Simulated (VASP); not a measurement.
Set up this calculation in VASP 6.6.1, as the native input.

```
Task                   : relaxation of the atoms
Functional             : PBE
Potentials or basis    : VASP PAW PBE potentials, release 64 (Be, H)
Cutoff                 : 520 eV
k mesh                 : 4 × 4 × 3
Occupations            : gaussian, width 0.1 eV
Spin                   : no spin polarisation
Dipole correction      : no
Further INCAR settings : LREAL = Auto; ALGO = Normal; EDIFF = 1e-07; IBRION = 2; EDIFFG = -0.03; NSW = 80
```

The structure of Be16H (a cell with a defect) lies in POSCAR:

```
Be16H
1.0
   -2.2900000000     -3.9663960000      0.0000000000
    3.4350000000     -1.9831980000      0.0000000000
    0.0000000000      0.0000000000      7.1768600000
Be H
16 1
Direct
    0.7500000700      0.5000000400      0.0000000000
    0.5000000400      0.3333333600      0.2500000000
    0.7500000700      0.5000000400      0.5000000000
    0.5000000400      0.3333333600      0.7500000000
    0.5000000300      0.0000000200      0.0000000000
    0.2500000400      0.8333333600      0.2500000000
    0.5000000300      0.0000000200      0.5000000000
    0.2500000400      0.8333333600      0.7500000000
    0.2500000300      0.5000000200      0.0000000000
    0.0000000100      0.3333333400      0.2500000000
    0.2500000300      0.5000000200      0.5000000000
    0.0000000100      0.3333333400      0.7500000000
    0.0000000000      0.0000000000      0.0000000000
    0.7500000800      0.8333333800      0.2500000000
    0.0000000000      0.0000000000      0.5000000000
    0.7500000800      0.8333333800      0.7500000000
    0.7451380500      0.1650012600      0.1219629700
```

The input as run:

INCAR

```
  ALGO = Normal
  EDIFF = 1E-7
  EDIFFG = -0.03
  ENCUT = 520
  GGA = PE
  IBRION = 2
  ISIF = 2
  ISMEAR = 0
  LASPH = T
  LCHARG = F
  LREAL = Auto
  LWAVE = F
  NELM = 80
  NSW = 80
  PREC = Accurate
  SIGMA = 0.1
```

KPOINTS

```
k-points
0
Gamma
  4 4 3
```

Potentials or basis: VASP PAW PBE potentials, release 64 (Be, H).

The run is started by

```sh
$ cat potpaw_PBE.64/Be/POTCAR potpaw_PBE.64/H/POTCAR > POTCAR
$ mpirun -np 1 vasp_std > vasp.out
```

Results of the run:

```yaml
Energy_gained_by_relaxing: 6.0 meV/atom
Ionic_steps: 6
Pressure_after_relaxing: -0.1 GPa
Largest_force_after_relaxing: 0.025 eV/Å
Band_gap_on_the_k_mesh: zero (an odd number of electrons rules out a gap without spin polarisation)
```

Caveat: the k points lie up to 0.40 Å⁻¹ apart, too coarse for converged energies and pressures of a metal.

Wall time 14 min on 1 thread of Intel Xeon 8259CL, with other jobs on the host, peak memory 0.26 GiB.
